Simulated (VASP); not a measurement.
A run of VASP 6.6.1:

File INCAR:

```
SYSTEM = CmSe
PREC = Accurate
ENCUT = 500
EDIFF = 1E-6
ISMEAR = 0
SIGMA = 0.05
LREAL = .False.
LASPH = .True.
NELM = 200
ALGO = Normal
ISIF = 2
LWAVE = .False.
LCHARG = .False.
ISPIN = 2
MAGMOM = 7.11 0
LORBIT = 11
LMAXMIX = 6
GGA = PE
NBANDS = 23
GGA_COMPAT = .False.
```

Contents of KPOINTS:

```
Automatic mesh
0
Gamma
  10 10 10
  0 0 0
```

File POSCAR:

```
CmSe
1.0
    0.0000000000      2.9498798478      2.9498798478
    2.9498798478      0.0000000000      2.9498798478
    2.9498798478      2.9498798478      0.0000000000
Cm Se
1 1
Direct
    0.5000000000      0.5000000000      0.5000000000
    0.0000000000      0.0000000000      0.0000000000
```

Potentials or basis: VASP PAW PBE potentials, release 64 (Cm, Se).

Launch:

```sh
$ cat potpaw_PBE.64/Cm/POTCAR potpaw_PBE.64/Se/POTCAR > POTCAR
$ mpirun -np 1 vasp_std > vasp.out
```

Hardware: 1 thread of Intel Xeon 8259CL, on a shared host.

Q: How long does it take, and how much memory?

A: Run time: 3.8 min on 1 thread of Intel Xeon 8259CL (shared host), peak memory 0.27 GiB. Counts: scf iterations 24, k points 47.
